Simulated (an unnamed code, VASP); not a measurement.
SnTe in VASP and in the unnamed code

The input INCAR:

```
SYSTEM = SnTe
ALGO = Normal ; EDIFF = 1E-6
EDIFFG = -0.01 ; ENCUT = 600
GGA = PE ; IBRION = 2
ISIF = 3 ; ISMEAR = 0
LASPH = .True. ; LCHARG = .False.
LREAL = .False. ; LWAVE = .False.
NELM = 80 ; NSW = 100
PREC = Accurate ; SIGMA = 0.1
```

File KPOINTS:

```
k-points
0
Gamma
  12 12 16
  0 0 0
```

POSCAR

```
SnTe
1.0
    4.4041689631      0.0000000000      0.0000000000
    0.0000000000      4.4041689631      0.0000000000
    0.0000000000      0.0000000000      3.3530309684
Sn Te
1 1
Direct
    0.5000000000      0.5000000000      0.0000000000
    0.0000000000      0.0000000000      0.0000000000
```

Input for the unnamed code:

```yaml
crystal:
  lattice:
    - [4.4041689631, 0.0, 0.0]
    - [0.0, 4.4041689631, 0.0]
    - [0.0, 0.0, 3.3530309684]
  atoms:
    - { symbol: Sn, position: [0.5, 0.5, 0.0] }
    - { symbol: Te, position: [0.0, 0.0, 0.0] }
basis:
  ecutwfc: 420
kpoints:
  mp_grid: { grid: [12, 12, 16] }
hamiltonian:
  xc: pbe
scf:
  occupations: { method: gaussian, width: 0.1 }
output:
  forces: true
  stress: true
  eigenvalues: true
relax:
  adjacent_minimum: "off"
  f_tol: 0.01
  max_steps: 80
  cell: { stress_tol: 0.05 }
```

Alike in both runs: task relaxation of cell and atoms; functional PBE; k mesh 12 × 12 × 16; occupations gaussian, width 0.1 eV; no spin polarisation.

```csv
,VASP,unnamed code
version,VASP 6.6.1,unnamed code
potentials or method,"VASP PAW PBE potentials, release 64 (Sn_d, Te)","scalar-relativistic, plane waves, PAW"
plane-wave cutoff (eV),600,420
valence electrons in the cell,20,30
```

The unnamed code gave:

```
gap on the k mesh at the Fermi level, each at its own relaxed structure (eV)  : none
relaxed volume (Å³/atom)                                                      : 32.07
relaxed length of the cell vector where the two differ most in proportion (Å) : 4.485
```

Problem. Estimate VASP's values.

Solution. gap on the k mesh at the Fermi level, each at its own relaxed structure (eV): none; relaxed volume (Å³/atom): 32.06; relaxed length of the cell vector where the two differ most in proportion (Å): 4.484.

A gap of «none» marks a metal or a gap that the smearing closes. VASP's potentials hold 20 valence electrons a cell and the unnamed code's 30, so a difference there can come from the potentials and not from the codes.

Neither program's run includes spin-orbit coupling.

How long it took:

|  | VASP | unnamed code |
| --- | --- | --- |
| wall time | not given | 48 s |
| run on | 1 core | 1 thread |
| processor | Intel Xeon 8259CL | Intel Xeon 6975P-C (Granite Rapids) |
| launch command | `mpirun -np 1 vasp_std > vasp.out` | `dft run input.yaml --threads 1 --pin off --max-ram 2560MiB --backend cpu --events-out ev --progress --plain --runs-dir out` |

Each run was timed once on a host shared with other jobs, which can slow it. The unnamed code's time covers its whole relaxation, of 6 steps. The unnamed code was a development build. These times show the scale of the cost.
